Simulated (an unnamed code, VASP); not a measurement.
# K3RuW: VASP beside the unnamed code

```
K Ru W
1.0
     5.00102    0.00000    0.00000
     0.00000    5.00102    0.00000
     0.00000    0.00000    5.00102
K Ru W
3 1 1
Direct
  0.00000 0.50000 0.50000
  0.50000 0.00000 0.50000
  0.50000 0.50000 0.00000
  0.50000 0.50000 0.50000
  0.00000 0.00000 0.00000
```

Change from the starting cell: species swapped into the CeBPd3 type (Pm-3m, No. 221).

Alike in both runs: task relaxation of cell and atoms; functional PBE; k mesh 3 × 3 × 3; occupations gaussian, width 0.2 eV; no spin polarisation.

|  | VASP | unnamed code |
| --- | --- | --- |
| version | VASP 6.6.1 | unnamed code |
| potentials or method | VASP PAW PBE potentials, release 64 (K_sv, Ru_pv, W_sv) | scalar-relativistic, plane waves, PAW |
| plane-wave cutoff (eV) | 500 | 420 |
| valence electrons in the cell | 55 | 57 |

```tsv
	VASP	unnamed code	unnamed code less VASP
gap on the k mesh at the Fermi level, each at its own relaxed structure (eV)	none	none	-
relaxed volume (Å³/atom)	40.09	36.45	-3.633
relaxed length of the cell vector where the two differ most in proportion (Å)	5.852	5.670	-0.1824
```

A gap of «none» marks a metal or a gap that the smearing closes. One of these differences is far larger than is usual between the two programs; its cause wasn't traced. VASP's potentials hold 55 valence electrons a cell and the unnamed code's 57, so a difference there can come from the potentials and not from the codes.

The k mesh is coarse, so the values compare programs but aren't converged. Neither program's run includes spin-orbit coupling. Noted on VASP's run: the volume moved by over 15 %.

How long it took:

|  | VASP | unnamed code |
| --- | --- | --- |
| wall time | not given | 5.5 s |
| run on | 1 core | 1 thread |
| processor | Intel Xeon 6975P-C (Granite Rapids) | Intel Xeon 6975P-C (Granite Rapids) |
| launch command | `mpirun -np 1 vasp_std > vasp.out` | `dft run input.yaml --threads 1 --pin off --max-ram 2560MiB --backend cpu --events-out ev --progress --plain --runs-dir out` |

Each run was timed once on a shared host, so it is rough. The unnamed code's time covers its whole relaxation, of 5 steps. The unnamed code was a development build. These times show the scale of the cost.
